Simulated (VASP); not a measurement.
Yb:

```
Yb
1.0
    -2.15148    2.15148    2.15148
     2.15148   -2.15148    2.15148
     2.15148    2.15148   -2.15148
Yb
1
Direct
  0.00000 0.00000 0.00000
```

This isn't the form of Yb at room conditions, which is fcc.

Base run:

```yaml
Program: VASP 6.6.1
Functional: LDA
Potentials_or_basis: VASP PAW PBE potentials, release 64 (Yb)
Cutoff: 600 eV
k_mesh: 9 × 9 × 9
Occupations: methfessel-paxton, width 0.3 eV
Spin: no spin polarisation
```

Its results: band gap on the k mesh zero (bands 12 and 13 overlap by 0.21 eV); pressure -1.7 GPa.

Problem. The run is repeated on the same cell with these changes: occupations from methfessel-paxton, width 0.3 eV to methfessel-paxton, width 0.2 eV. What comes out?

Solution. Band gap on the k mesh zero (bands 12 and 13 overlap by 0.21 eV); pressure -4.9 GPa.

Caveats: the PAW data sets were made with another functional, which shifts forces and pressure a little; spin-orbit coupling is left out, which moves the levels of the heavy elements; the cell stands under tension (at least some runs).

Run times: of two timed runs behind this (LDA single point), the shorter needed 42 s of wall time and the longer 68 s, on one MPI rank of Intel Xeon (Emerald Rapids) or Intel Xeon 8481C. Launch command: `mpirun -np 1 vasp_std > vasp.out`. The hosts were shared, so the times are rough.
